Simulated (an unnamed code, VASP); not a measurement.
One calculation of Zr3Si2F, two programs

File INCAR:

```
PREC = Accurate ; ENCUT = 600
EDIFF = 1E-6 ; ISMEAR = 0
SIGMA = 0.1 ; LREAL = F
LASPH = T ; NELM = 80
ALGO = Normal ; ISIF = 3
LWAVE = F ; LCHARG = F
GGA = PE ; IBRION = 2
NSW = 90 ; EDIFFG = -0.04
```

KPOINTS

```
regular mesh
0
Gamma
  6 6 4
```

File POSCAR:

```
Zr3Si2F
1.0
    5.0239201000      0.0000000000      0.0000000000
   -2.5119600500      4.3508424300      0.0000000000
    0.0000000000      0.0000000000      4.6443380300
Zr Si F
3 2 1
Direct
    0.5000000000      0.0000000000      0.5000000000
    0.0000000000      0.5000000000      0.5000000000
    0.5000000000      0.5000000000      0.5000000000
    0.0000000000      0.0000000000      0.7954001700
    0.0000000000      0.0000000000      0.2045998300
    0.0000000000      0.0000000000      0.5000000000
```

Input for the unnamed code:

```yaml
crystal:
  lattice:
    - [5.0239201, 0.0, 0.0]
    - [-2.51196005, 4.35084243, 0.0]
    - [0.0, 0.0, 4.64433803]
  atoms:
    - { symbol: Zr, position: [0.5, 0.0, 0.5] }
    - { symbol: Zr, position: [0.0, 0.5, 0.5] }
    - { symbol: Zr, position: [0.5, 0.5, 0.5] }
    - { symbol: Si, position: [0.0, 0.0, 0.79540017] }
    - { symbol: Si, position: [0.0, 0.0, 0.20459983] }
    - { symbol: F, position: [0.0, 0.0, 0.5] }
basis:
  ecutwfc: 420
kpoints:
  mp_grid: { grid: [6, 6, 4] }
hamiltonian:
  xc: pbe
scf:
  occupations: { method: gaussian, width: 0.1 }
  lower_state_search: "off"
output:
  forces: true
  stress: true
  eigenvalues: true
relax:
  adjacent_minimum: "off"
  f_tol: 0.04
  max_steps: 70
  cell: { stress_tol: 0.4 }
```

Alike in both runs: task relaxation of cell and atoms; functional PBE; k mesh 6 × 6 × 4; occupations gaussian, width 0.1 eV; no spin polarisation.

```csv
,VASP,unnamed code
version,VASP 6.6.1,unnamed code
potentials or method,"VASP PAW PBE potentials, release 64 (Zr_sv, Si, F), cutoff 600 eV","scalar-relativistic, plane waves, PAW"
valence electrons in the cell,51,51
```

The unnamed code gave:

* gap on the k mesh at the Fermi level, each at its own relaxed structure (eV): none
* relaxed volume (Å³/atom): 27.54
* relaxed length of the cell vector where the two differ most in proportion (Å): 6.350

Problem. What did VASP give for the same quantities?

Solution. gap on the k mesh at the Fermi level, each at its own relaxed structure (eV): none; relaxed volume (Å³/atom): 26.87; relaxed length of the cell vector where the two differ most in proportion (Å): 6.204.

A gap of «none» marks a metal or a gap that the smearing closes.

Noted on VASP's run: the volume moved by over 15 %.

Time and hardware:

- unnamed code: 75 s of wall time on 1 thread of an Arm Neoverse V1, started by `dft run input.yaml --threads 1 --pin off --max-ram 2560MiB --backend cpu --events-out ev --progress --plain --runs-dir out`.

Each time is that of a single run on a host shared with other jobs, which can slow it. The unnamed code's time covers its whole relaxation, of 12 steps. The unnamed code was a development build.
